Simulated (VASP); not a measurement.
# Al (P6/mmm) in VASP: notebook

The runs below take Al through single point, with revPBE.

Program: VASP 6.6.1. These are calculated values, not measurements. Logs are shortened: lines on timing, memory, paths and dates and some standing lists are left out, and cuts for length are marked.

## 1. The cell of the first run

It takes space group P6/mmm (No. 191, hexagonal). Conventional cell: a = 4.605 Å, b = 4.605 Å, c = 2.850 Å, α = 90.00°, β = 90.00°, γ = 120.00°. Al (site symmetry 6/mmm) has 14 Al at 2.85 to 3.02 Å within 3.8 Å. Within 3.5 Å of Al (site symmetry -6m2) lie 11 Al at 2.66 to 3.02 Å.

This isn't the form of Al at room conditions, which is fcc.

## 2. Single point, revPBE (17.45 Å³/atom)

Contents of INCAR:

```
SYSTEM = Al
ALGO     = Normal         ! electronic algorithm
EDIFF    = 1E-6           ! SCF threshold, eV
ENCUT    = 520            ! plane-wave cutoff, eV
GGA      = RE             ! functional
ISIF     = 2              ! what is computed and relaxed
ISMEAR   = -1             ! smearing method
LASPH    = .TRUE.         ! aspherical terms in the spheres
LCHARG   = .TRUE.         ! write CHGCAR
LELF     = .TRUE.         ! ELF
LREAL    = .FALSE.        ! projectors in reciprocal space
LVHAR    = .TRUE.       
LWAVE    = .FALSE.        ! write WAVECAR
NBANDS   = 12             ! bands
NELM     = 80             ! most SCF steps
PREC     = Accurate       ! precision mode
SIGMA    = 0.1            ! smearing width, eV
```

Contents of KPOINTS:

```
k-points
0
G
  9 9 12
  0 0 0
```

Contents of POSCAR:

```
Al
1.0
    4.6050276972      0.0000000000      0.0000000000
   -2.3025138486      3.9880709709      0.0000000000
    0.0000000000      0.0000000000      2.8502826887
Al
3
Direct
    0.0000000000      0.0000000000      0.0000000000
    0.3333333333      0.6666666667      0.5000000000
    0.6666666667      0.3333333333      0.5000000000
```

Potentials or basis: VASP PAW PBE potentials, release 64 (Al).

Launch:

```bash
$ cat potpaw_PBE.64/Al/POTCAR > POTCAR
$ mpirun -np 1 vasp_std > vasp.out
```

OUTCAR:

```text
SYSTEM = Al
   EDIFF = 1E-6
   ENCUT = 520
   GGA = RE
   ISIF = 2
   ISMEAR = -1
   LASPH = .TRUE.
   LREAL = .FALSE.
   NELM = 80
   PREC = Accurate

 ion  position               nearest neighbor table
   1  0.000  0.000  0.000-   2 3.02   3 3.02   2 3.02   3 3.02   2 3.02   2 3.02   3 3.02   3 3.02
                             3 3.02   3 3.02   2 3.02   2 3.02
   2  0.333  0.667  0.500-   3 2.66   3 2.66   3 2.66   1 3.02   1 3.02   1 3.02   1 3.02   1 3.02
                             1 3.02
   3  0.667  0.333  0.500-   2 2.66   2 2.66   2 2.66   1 3.02   1 3.02   1 3.02   1 3.02   1 3.02
                             1 3.02

  LATTYP: Found a hexagonal cell.
 ALAT       =     4.6050276972
 C/A-ratio  =     0.6189501727

  Lattice vectors:

 A1 = (   4.6050276972,   0.0000000000,   0.0000000000)
 A2 = (  -2.3025138486,   3.9880709709,   0.0000000000)
 A3 = (   0.0000000000,   0.0000000000,   2.8502826887)

Analysis of symmetry for initial positions (statically):
=====================================================================
 Subroutine PRICEL returns:
 Original cell was already a primitive cell.

 Routine SETGRP: Setting up the symmetry group for a
 hexagonal supercell.

 Subroutine GETGRP returns: Found 24 space group operations
 (whereof 24 operations were pure point group operations)
 out of a pool of 24 trial point group operations.

The static configuration has the point symmetry D_6h.

Analysis of symmetry for dynamics (positions and initial velocities):
=====================================================================
 Subroutine PRICEL returns:
 Original cell was already a primitive cell.

 Routine SETGRP: Setting up the symmetry group for a
 hexagonal supercell.

 Subroutine GETGRP returns: Found 24 space group operations
 (whereof 24 operations were pure point group operations)
 out of a pool of 24 trial point group operations.

The dynamic configuration has the point symmetry D_6h.

 Subroutine INISYM returns: Found 24 space group operations
 (whereof 24 operations are pure point group operations),
 and found     1 'primitive' translations

----------------------------------------------------------------------------------------

                                     Primitive cell

  volume of cell :      52.3459

  direct lattice vectors                    reciprocal lattice vectors
     4.605027697  0.000000000  0.000000000     0.217153960  0.125373897  0.000000000
    -2.302513849  3.988070971  0.000000000     0.000000000  0.250747794  0.000000000
     0.000000000  0.000000000  2.850282689     0.000000000  0.000000000  0.350842393

  length of vectors
     4.605027697  4.605027697  2.850282689     0.250747794  0.250747794  0.350842393

  position of ions in fractional coordinates (direct lattice)
     0.000000000  0.000000000  0.000000000
     0.333333333  0.666666667  0.500000000
     0.666666667  0.333333333  0.500000000

  ion indices of the primitive-cell ions
   primitive index   ion index
                 1           1
                 2           2
                 3           3

----------------------------------------------------------------------------------------

 KPOINTS: k-points

Automatic generation of k-mesh.
 Grid dimensions read from file:
 generate k-points for:    9    9   12

 Generating k-lattice:

  Cartesian coordinates                     Fractional coordinates (reciprocal lattice)
     0.024128218  0.013930433  0.000000000     0.111111111  0.000000000  0.000000000
     0.000000000  0.027860866  0.000000000     0.000000000  0.111111111  0.000000000
     0.000000000  0.000000000  0.029236866     0.000000000  0.000000000  0.083333333

  Length of vectors
     0.027860866  0.027860866  0.029236866

  Shift w.r.t. Gamma in fractional coordinates (k-lattice)
     0.000000000  0.000000000  0.000000000

 Subroutine IBZKPT returns following result:
 ===========================================

 Found     84 irreducible k-points:

 Following reciprocal coordinates:
            Coordinates               Weight
  0.000000  0.000000  0.000000      1.000000
  0.111111 -0.000000  0.000000      6.000000
  0.222222 -0.000000  0.000000      6.000000
  0.333333 -0.000000  0.000000      6.000000
  0.444444 -0.000000  0.000000      6.000000
  0.111111  0.111111  0.000000      6.000000
[... 16 lines left out ...]
  0.333333  0.222222  0.083333     24.000000
  0.333333  0.333333  0.083333      4.000000
 [... further k-points ...]
   k-points           NKPTS =     84   k-points in BZ     NKDIM =     84   number of bands    NBANDS=     12
   number of dos      NEDOS =    301   number of ions     NIONS =      3
   total plane-waves  NPLWV =  31104
   dimension x,y,z NGX =    36 NGY =   36 NGZ =   24
   dimension x,y,z NGXF=    72 NGYF=   72 NGZF=   48
   ions per type =               3
   NGX,Y,Z   is equivalent  to a cutoff of  13.00, 13.00, 14.00 a.u.
   NGXF,Y,Z  is equivalent  to a cutoff of  25.99, 25.99, 28.00 a.u.
 SYSTEM =  Al
   PREC   = accura    normal or accurate (medium, high low for compatibility)
   ISTART =      0    job   : 0-new  1-cont  2-samecut
   ICHARG =      2    charge: 1-file 2-atom 10-const
   ISPIN  =      1    spin polarized calculation?
   LNONCOLLINEAR =      F non collinear calculations
   LSORBIT =      F    spin-orbit coupling
   LASPH  =      T    aspherical Exc in radial PAW
   ENCUT  =  520.0 eV  38.22 Ry    6.18 a.u.   8.56  8.56  5.30*2*pi/ulx,y,z
   NELM   =     80;   NELMIN=  2; NELMDL= -5     # of ELM steps
   EDIFF  = 0.1E-05   stopping-criterion for ELM
   LREAL  =      F    real-space projection
   EDIFFG = 0.1E-04   stopping-criterion for IOM
   NSW    =      0    number of steps for IOM
   IBRION =     -1    ionic relax: 0-MD 1-quasi-New 2-CG
   NFREE  =      0    steps in history (QN), initial steepest desc. (CG)
   ISIF   =      2    stress and relaxation
   ISYM   =      2    0-nonsym 1-usesym 2-fastsym
   POTIM  = 0.5000    time-step for ionic-motion
   TEBEG  =    0.0;   TEEND  =   0.0 temperature during run
   PSTRESS=    0.0 pullay stress
   NELECT =       9.0000    total number of electrons
   NUPDOWN=      -1.0000    fix difference up-down
   EMIN   =  10.00;   EMAX   =-10.00  energy-range for DOS
   EFERMI =   0.00;   METHOD = LEGACY
   ISMEAR =    -1;   SIGMA  =   0.10  broadening in eV -4-tet -1-fermi 0-gaus
   EFERMI_NEDOS =   21; number of points for ismear=-14 and -15
   IALGO  =     38    algorithm
   IMIX   =      4    mixing-type and parameters
     AMIX     =   0.40;   BMIX     =  1.00
     AMIX_MAG =   1.60;   BMIX_MAG =  1.00
  volume/ion in A,a.u.               =      17.45       117.75
  Fermi-wavevector in a.u.,A,eV,Ry     =   0.910321  1.720258 11.274939  0.828685
  Thomas-Fermi vector in A             =   2.034470
   LORBIT       =      0    0 simple, 1 ext, 2 COOP (PROOUT), +10 PAW based schemes
   GGA     = RE    functional components
   LHFCALC =     F    Hartree Fock is set to
   AEXX    =    0.0000 exact exchange contribution
   IVDW    =     0    specifies the selected vdW correction
   LEPSILON=     F    determine dielectric tensor
   LRPA    =     F    only Hartree local field effects (RPA)
 non-spin polarized calculation
  energy-cutoff  :      520.00
  volume of cell :       52.35
 maximum number of plane-waves:      1432
 NGX is ok and might be reduce to    36
   NGX = 17   NGY = 17   NGZ = 11

 number of electron       9.0000000 magnetization

 Free energy of the ion-electron system (eV)
  ---------------------------------------------------
  ext. energy  EPLUGINS =         0.00000000
  ---------------------------------------------------
  free energy    TOTEN  =       -10.33047415 eV

  energy without entropy =      -10.28348558  energy(sigma->0) =      -10.30697986

 E-fermi :   7.4439     XC(G=0):  -9.9530

 val. band max:        7.3983758867   @ k =   0.4444  -0.0000   0.3333
 cond. band min:       7.4461892760   @ k =   0.0000   0.0000   0.2500
 fundamental gap:      0.0478133893
 Fermi energy:         7.4439243281

 k-point     1 :       0.0000    0.0000    0.0000
  band No.  band energies     occupation
      1      -3.2619      2.00000
      2       5.4915      2.00000
      3       5.4915      2.00000
      4       5.5936      2.00000
      5       5.5936      2.00000
      6       6.2767      1.99998
      7       6.3889      1.99995
      8      13.6450      0.00000
      9      14.6175      0.00000
     10      20.8495      0.00000
     11      21.1103      0.00000
     12      21.1195      0.00000

 k-point     2 :       0.1111   -0.0000    0.0000
  band No.  band energies     occupation
      1      -3.1469      2.00000
      2       3.9051      2.00000
      3       4.6851      2.00000
      4       5.1248      2.00000
      5       6.6143      1.99950
      6       7.2068      1.82917
      7       7.9113      0.01850
      8      13.7435      0.00000
      9      14.7018      0.00000
     10      19.5299      0.00000
     11      19.5463      0.00000
     12      19.9736      0.00000

 k-point     3 :       0.2222   -0.0000    0.0000
  band No.  band energies     occupation
      1      -2.8026      2.00000
      2       2.2661      2.00000
      3       4.0440      2.00000
      4       4.4771      2.00000
      5       7.8978      0.02116
      6       8.4776      0.00006
      7      10.1103      0.00000
      8      14.0391      0.00000
      9      14.9124      0.00000
     10      17.3255      0.00000
     11      17.6436      0.00000
     12      18.4941      0.00000
[... 286 lines left out ...]
 k-point    23 :       0.3333    0.2222    0.0833
  band No.  band energies     occupation
      1      -0.9685      2.00000
      2       0.0473      2.00000
      3       1.0556      2.00000
      4       6.9971      1.97732
      5       8.9199      0.00000
      6      10.8089      0.00000
      7      13.3429      0.00000
      8      13.8302      0.00000
      9      14.3993      0.00000
     10      15.3913      0.00000
     11      15.9705      0.00000
     12      16.7392      0.00000

 k-point    24 :       0.3333    0.3333    0.0833
  band No.  band energies     occupation
      1      -0.0926      2.00000
      2      -0.0515      2.00000
      3      -0.0515      2.00000
      4       8.6757      0.00001
      5       8.8871      0.00000
      6       8.8871      0.00000
      7      13.9584      0.00000
      8      13.9584      0.00000
      9      14.2073      0.00000
     10      16.9248      0.00000
     11      16.9248      0.00000
     12      17.1236      0.00000

 [... further k-points ...]
[... 5 lines left out ...]
  --------------------------------------------------------------------------------------
  -------------------------------------------------------------------------------------
  Total        0.2046282      0.2046282     -0.4083032      0.0000000      0.0000000      0.0000000
  in kB        6.2631541      6.2631541    -12.4971319      0.0000000      0.0000000      0.0000000
  external PRESSURE =       0.0097255 kB  Pullay stress =       0.0000000 kB

 VOLUME and BASIS-vectors are now :
 -----------------------------------------------------------------------------
  energy-cutoff  :      520.00
  volume of cell :       52.35
      direct lattice vectors                 reciprocal lattice vectors
     4.605027697  0.000000000  0.000000000     0.217153960  0.125373897  0.000000000
    -2.302513849  3.988070971  0.000000000     0.000000000  0.250747794  0.000000000
     0.000000000  0.000000000  2.850282689     0.000000000  0.000000000  0.350842393

 POSITION                                       TOTAL-FORCE (eV/Angst)
 -----------------------------------------------------------------------------------
      0.00000      0.00000      0.00000         0.000000      0.000000      0.000000
     -0.00000      2.65871      1.42514         0.000000     -0.000000     -0.000000
      2.30251      1.32936      1.42514        -0.000000     -0.000000      0.000000
 -----------------------------------------------------------------------------------
    total drift:                               -0.000000     -0.000000     -0.000000

  FREE ENERGIE OF THE ION-ELECTRON SYSTEM (eV)
  ---------------------------------------------------
  free  energy   TOTEN  =       -10.3304741492 eV

  energy  without entropy=      -10.2834855751  energy(sigma->0) =      -10.30697986
```

It took 54 s on 1 thread of Intel Xeon 8259CL, shared host; peak memory 0.19 GiB.

What came out:

| Property | Result |
| --- | --- |
| Free energy | -10.3305 eV |
| Pressure | 0.0 GPa |
| Band gap on the k mesh | zero (an odd number of electrons rules out a gap without spin polarisation) |

Stress tensor (GPa, compression positive):
```
 0.63  0.00  0.00
 0.00  0.63  0.00
 0.00  0.00 -1.25
```

Caveat: the PAW data sets were made with another functional, which shifts forces and pressure a little.

(Continued in part 2 of 2.)
